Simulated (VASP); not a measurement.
# ZnO in VASP: a series of runs

Runs on ZnO. Level: LDA. Tasks: single point.

Program: VASP 6.6.1. These are calculated values, not measurements. Logs are shortened: lines on timing, memory, paths and dates and some standing lists are left out, and cuts for length are marked.

## Step 1: The cell of the first run

The cell holds a slab with vacuum, 2 atoms: a = 3.284 Å, b = 3.284 Å, c = 28.000 Å, α = 90.00°, β = 90.00°, γ = 120.00°.

## Step 2: Single point, LDA

The input, INCAR:

```
ALGO = Normal ; DIPOL = 0.5 0.5 0.500
EDIFF = 1E-6 ; ENCUT = 520
GGA = CA ; GGA_COMPAT = F
IDIPOL = 3 ; ISIF = 2
ISMEAR = 0 ; LASPH = T
LCHARG = F ; LDIPOL = T
LREAL = F ; LWAVE = F
NBANDS = 16 ; NELM = 120
NELMDL = -8 ; PREC = Accurate
SIGMA = 0.02
```

The input, KPOINTS:

```
k-points
0
Gamma
  12 12 1
```

The input, POSCAR:

```
ZnO
1.0
    3.2840000000      0.0000000000      0.0000000000
   -1.6420000000      2.8440274260      0.0000000000
    0.0000000000      0.0000000000     28.0000000000
Zn O
1 1
Direct
    0.3333333333      0.6666666667      0.5127500000
    0.6666666667      0.3333333333      0.4872500000
```

Potentials or basis: VASP PAW LDA potentials, release 64 (Zn, O).

Launch:

```
$ cat potpaw_LDA.64/Zn/POTCAR potpaw_LDA.64/O/POTCAR > POTCAR
$ mpirun -np 1 vasp_std > vasp.out
```

OUTCAR:

```text
EDIFF = 1E-6
   ENCUT = 520
   GGA = CA
   ISIF = 2
   ISMEAR = 0
   LASPH = T
   LREAL = F
   NELM = 120
   NELMDL = -8
   PREC = Accurate

 ion  position               nearest neighbor table
   1  0.333  0.667  0.513-   2 2.03   2 2.03   2 2.03
   2  0.667  0.333  0.487-   1 2.03   1 2.03   1 2.03

  LATTYP: Found a hexagonal cell.
 ALAT       =     3.2840000000
 C/A-ratio  =     8.5261875761

  Lattice vectors:

 A1 = (   3.2840000000,   0.0000000000,   0.0000000000)
 A2 = (  -1.6420000000,   2.8440274260,   0.0000000000)
 A3 = (   0.0000000000,   0.0000000000,  28.0000000000)

Analysis of symmetry for initial positions (statically):
=====================================================================
 Subroutine PRICEL returns:
 Original cell was already a primitive cell.

 Routine SETGRP: Setting up the symmetry group for a
 hexagonal supercell.

 Subroutine GETGRP returns: Found  6 space group operations
 (whereof  6 operations were pure point group operations)
 out of a pool of 24 trial point group operations.

The static configuration has the point symmetry C_3v.

Analysis of symmetry for dynamics (positions and initial velocities):
=====================================================================
 Subroutine PRICEL returns:
 Original cell was already a primitive cell.

 Routine SETGRP: Setting up the symmetry group for a
 hexagonal supercell.

 Subroutine GETGRP returns: Found  6 space group operations
 (whereof  6 operations were pure point group operations)
 out of a pool of 24 trial point group operations.

The dynamic configuration has the point symmetry C_3v.

 Subroutine INISYM returns: Found  6 space group operations
 (whereof  6 operations are pure point group operations),
 and found     1 'primitive' translations

----------------------------------------------------------------------------------------

                                     Primitive cell

  volume of cell :     261.5140

  direct lattice vectors                    reciprocal lattice vectors
     3.284000000  0.000000000  0.000000000     0.304506699  0.175807025  0.000000000
    -1.642000000  2.844027426  0.000000000     0.000000000  0.351614049  0.000000000
     0.000000000  0.000000000 28.000000000     0.000000000  0.000000000  0.035714286

  length of vectors
     3.284000000  3.284000000 28.000000000     0.351614049  0.351614049  0.035714286

  position of ions in fractional coordinates (direct lattice)
     0.333333333  0.666666667  0.512750000
     0.666666667  0.333333333  0.487250000

  ion indices of the primitive-cell ions
   primitive index   ion index
                 1           1
                 2           2

----------------------------------------------------------------------------------------

 KPOINTS: k-points

Automatic generation of k-mesh.
 Grid dimensions read from file:
 generate k-points for:   12   12    1

 Generating k-lattice:

  Cartesian coordinates                     Fractional coordinates (reciprocal lattice)
     0.025375558  0.014650585  0.000000000     0.083333333  0.000000000  0.000000000
     0.000000000  0.029301171  0.000000000     0.000000000  0.083333333  0.000000000
     0.000000000  0.000000000  0.035714286     0.000000000  0.000000000  1.000000000

  Length of vectors
     0.029301171  0.029301171  0.035714286

  Shift w.r.t. Gamma in fractional coordinates (k-lattice)
     0.000000000  0.000000000  0.000000000

 Subroutine IBZKPT returns following result:
 ===========================================

 Found     19 irreducible k-points:

 Following reciprocal coordinates:
            Coordinates               Weight
  0.000000  0.000000  0.000000      1.000000
  0.083333 -0.000000  0.000000      6.000000
  0.166667  0.000000  0.000000      6.000000
  0.250000  0.000000  0.000000      6.000000
  0.333333 -0.000000  0.000000      6.000000
  0.416667 -0.000000  0.000000      6.000000
[... 11 lines left out ...]
  0.333333  0.250000  0.000000     12.000000
  0.333333  0.333333  0.000000      2.000000
   k-points           NKPTS =     19   k-points in BZ     NKDIM =     19   number of bands    NBANDS=     16
   number of dos      NEDOS =    301   number of ions     NIONS =      2
   total plane-waves  NPLWV = 120960
   dimension x,y,z NGX =    24 NGY =   24 NGZ =  210
   dimension x,y,z NGXF=    48 NGYF=   48 NGZF=  420
   ions per type =               1   1
   NGX,Y,Z   is equivalent  to a cutoff of  12.15, 12.15, 12.47 a.u.
   NGXF,Y,Z  is equivalent  to a cutoff of  24.30, 24.30, 24.94 a.u.
 SYSTEM =  unknown system
   PREC   = accura    normal or accurate (medium, high low for compatibility)
   ISTART =      0    job   : 0-new  1-cont  2-samecut
   ICHARG =      2    charge: 1-file 2-atom 10-const
   ISPIN  =      1    spin polarized calculation?
   LNONCOLLINEAR =      F non collinear calculations
   LSORBIT =      F    spin-orbit coupling
   LASPH  =      T    aspherical Exc in radial PAW
   ENCUT  =  520.0 eV  38.22 Ry    6.18 a.u.   6.11  6.11 52.06*2*pi/ulx,y,z
   NELM   =    120;   NELMIN=  2; NELMDL= -8     # of ELM steps
   EDIFF  = 0.1E-05   stopping-criterion for ELM
   LREAL  =      F    real-space projection
   EDIFFG = 0.1E-04   stopping-criterion for IOM
   NSW    =      0    number of steps for IOM
   IBRION =     -1    ionic relax: 0-MD 1-quasi-New 2-CG
   NFREE  =      0    steps in history (QN), initial steepest desc. (CG)
   ISIF   =      2    stress and relaxation
   ISYM   =      2    0-nonsym 1-usesym 2-fastsym
   POTIM  = 0.5000    time-step for ionic-motion
   TEBEG  =    0.0;   TEEND  =   0.0 temperature during run
   PSTRESS=    0.0 pullay stress
   NELECT =      18.0000    total number of electrons
   NUPDOWN=      -1.0000    fix difference up-down
   EMIN   =  10.00;   EMAX   =-10.00  energy-range for DOS
   EFERMI =   0.00;   METHOD = LEGACY
   ISMEAR =     0;   SIGMA  =   0.02  broadening in eV -4-tet -1-fermi 0-gaus
   EFERMI_NEDOS =   21; number of points for ismear=-14 and -15
   IALGO  =     38    algorithm
   IMIX   =      4    mixing-type and parameters
     AMIX     =   0.40;   BMIX     =  1.00
     AMIX_MAG =   1.60;   BMIX_MAG =  1.00
  volume/ion in A,a.u.               =     130.76       882.39
  Fermi-wavevector in a.u.,A,eV,Ry     =   0.670915  1.267845  6.124344  0.450127
  Thomas-Fermi vector in A             =   1.746576
   LORBIT       =      0    0 simple, 1 ext, 2 COOP (PROOUT), +10 PAW based schemes
   GGA     = CA    functional components
   LHFCALC =     F    Hartree Fock is set to
   AEXX    =    0.0000 exact exchange contribution
   IVDW    =     0    specifies the selected vdW correction
   LEPSILON=     F    determine dielectric tensor
   LRPA    =     F    only Hartree local field effects (RPA)
 non-spin polarized calculation
 Gauss-broadening in eV      SIGMA  =   0.02
  energy-cutoff  :      520.00
  volume of cell :      261.51
 maximum number of plane-waves:      7092
   NGX = 13   NGY = 13   NGZ =105

 number of electron      18.0000006 magnetization

 dipolmoment           0.000000      0.000000     -0.200236 electrons x Angstroem

 Free energy of the ion-electron system (eV)
  ---------------------------------------------------
  ext. energy  EPLUGINS =         0.00000000
  ---------------------------------------------------
  free energy    TOTEN  =        -8.72644879 eV

  energy without entropy =       -8.72644879  energy(sigma->0) =       -8.72644879

 E-fermi :  -5.4720     XC(G=0):  -1.5959

 val. band max:       -5.5557008769   @ k =   0.0000   0.0000   0.0000
 cond. band min:      -4.4904469786   @ k =   0.0000   0.0000   0.0000
 fundamental gap:      1.0652538983
 Fermi energy:        -5.4719938744

 k-point     1 :       0.0000    0.0000    0.0000
  band No.  band energies     occupation
      1     -21.8191      2.00000
      2     -11.1217      2.00000
      3     -11.1217      2.00000
      4     -10.8365      2.00000
      5     -10.4771      2.00000
      6     -10.4771      2.00000
[... 8 lines left out ...]
     15       1.8296      0.00000
     16       2.4560      0.00000

 k-point     2 :       0.0833   -0.0000    0.0000
  band No.  band energies     occupation
      1     -21.7917      2.00000
      2     -11.1346      2.00000
      3     -11.0995      2.00000
      4     -10.8149      2.00000
      5     -10.4905      2.00000
      6     -10.4757      2.00000
[... 8 lines left out ...]
     15       1.9483      0.00000
     16       2.5852      0.00000

 k-point     3 :       0.1667    0.0000    0.0000
  band No.  band energies     occupation
      1     -21.7158      2.00000
      2     -11.1511      2.00000
      3     -11.0403      2.00000
      4     -10.7645      2.00000
      5     -10.5204      2.00000
      6     -10.4677      2.00000
[... 8 lines left out ...]
     15       2.2897      0.00000
     16       2.9723      0.00000

 k-point     4 :       0.2500    0.0000    0.0000
  band No.  band energies     occupation
      1     -21.6103      2.00000
      2     -11.1397      2.00000
      3     -10.9655      2.00000
      4     -10.7020      2.00000
      5     -10.5419      2.00000
      6     -10.4429      2.00000
[... 8 lines left out ...]
     15       2.7211      0.00000
     16       3.5770      0.00000
[... 229 lines left out ...]
 k-point    17 :       0.2500    0.2500    0.0000
  band No.  band energies     occupation
      1     -21.3956      2.00000
      2     -10.9680      2.00000
      3     -10.7997      2.00000
      4     -10.6499      2.00000
      5     -10.4739      2.00000
      6     -10.2527      2.00000
[... 8 lines left out ...]
     15       3.4052      0.00000
     16       4.1783      0.00000

 k-point    18 :       0.3333    0.2500    0.0000
  band No.  band energies     occupation
      1     -21.3560      2.00000
      2     -10.9729      2.00000
      3     -10.7344      2.00000
      4     -10.6070      2.00000
      5     -10.4356      2.00000
      6     -10.1483      2.00000
[... 8 lines left out ...]
     15       4.3573      0.00000
     16       4.8465      0.00000

 k-point    19 :       0.3333    0.3333    0.0000
  band No.  band energies     occupation
      1     -21.3418      2.00000
      2     -10.9758      2.00000
      3     -10.6677      2.00000
      4     -10.6271      2.00000
      5     -10.4331      2.00000
      6     -10.0885      2.00000
[... 8 lines left out ...]
     15       4.9171      0.00000
     16       4.9392      0.00000

------------------------ aborting loop because EDIFF is reached ----------------------------------------

 vacuum level on the upper side and lower side of the slab       (xc-potential included)        -1.910         1.895

  FORCE on cell =-STRESS in cart. coord.  units (eV):
  Direction    XX          YY          ZZ          XY          YZ          ZX
  --------------------------------------------------------------------------------------
  -------------------------------------------------------------------------------------
  Total       -3.5676641     -3.5676641     -2.2994507     -0.0000000      0.0000000      0.0000000
  in kB      -21.8574542    -21.8574542    -14.0876882     -0.0000000      0.0000000      0.0000000
  external PRESSURE =     -19.2675322 kB  Pullay stress =       0.0000000 kB

 VOLUME and BASIS-vectors are now :
 -----------------------------------------------------------------------------
  energy-cutoff  :      520.00
  volume of cell :      261.51
      direct lattice vectors                 reciprocal lattice vectors
     3.284000000  0.000000000  0.000000000     0.304506699  0.175807025  0.000000000
    -1.642000000  2.844027426  0.000000000     0.000000000  0.351614049  0.000000000
     0.000000000  0.000000000 28.000000000     0.000000000  0.000000000  0.035714286

 POSITION                                       TOTAL-FORCE (eV/Angst)
 -----------------------------------------------------------------------------------
     -0.00000      1.89602     14.35700        -0.000000      0.000000     -3.211477
      1.64200      0.94801     13.64300         0.000000     -0.000000      3.211477
 -----------------------------------------------------------------------------------
    total drift:                               -0.000001      0.000001     -0.002640

  FREE ENERGIE OF THE ION-ELECTRON SYSTEM (eV)
  ---------------------------------------------------
  free  energy   TOTEN  =        -8.7264487883 eV

  energy  without entropy=       -8.7264487883  energy(sigma->0) =       -8.72644879

 vacuum level on the upper side and lower side of the slab        -1.334         2.546
```

Run time: 2.2 min. Hardware: 1 thread of Intel Xeon 8481C, shared host; peak memory 0.3 GiB.

What came out:

| Item | Value |
| --- | --- |
| Free energy | -8.7264 eV |
| Largest force | 3.211 eV/Å |
| Band gap on the k mesh | 1.07 eV |

Forces in eV/Å, atoms in the order of the input:
```
Zn   0.000  0.000 -3.211
O    0.000  0.000  3.211
```

Levels at points of the mesh, in eV from the valence-band top:
```csv
k point,band 7,band 8,band 9,band 10,band 11,band 12
"(0.00, 0.00, 0.00)",-2.70,0.00,0.00,1.07,3.99,4.52
"(0.50, 0.00, 0.00)",-3.60,-1.05,-1.00,3.41,5.36,8.44
```

[end of part 1 of 2]
